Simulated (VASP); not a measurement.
CdS, 4 atoms in the cell. It takes space group F-43m (No. 216, cubic). Conventional cell: a = 5.927 Å, b = 5.927 Å, c = 5.927 Å, α = 90.00°, β = 90.00°, γ = 90.00°. Cd (site symmetry -43m) has 4 S at 2.57 Å within 3.4 Å. S (site symmetry -43m) has 4 Cd at 2.57 Å within 3.4 Å. 

| Quantity | Value |
| --- | --- |
| Program | VASP 6.6.1 |
| Task | single point |
| Functional | PBE |
| Potentials or basis | VASP PAW PBE potentials, release 64 (Cd, S) |
| Cutoff | 500 eV |
| k mesh | 6 × 6 × 6 |
| Occupations | gaussian, width 0.02 eV |
| Spin | no spin polarisation |
| Dipole correction | no |
| Further INCAR settings | ALGO = Normal; EDIFF = 1e-06; NBANDS = 26 |

Potentials or basis: VASP PAW PBE potentials, release 64 (Cd, S).

Launch:

```console
$ cat potpaw_PBE.64/Cd/POTCAR potpaw_PBE.64/S/POTCAR > POTCAR
$ mpirun -np 1 vasp_std > vasp.out
```

Hardware: 1 thread of Intel Xeon 8481C (shared host).

Estimate the wall time of this run.

Run time: 66 s on 1 thread of Intel Xeon 8481C, with other jobs on the host, peak memory 0.25 GiB. Counts: scf iterations 13, k points 40.
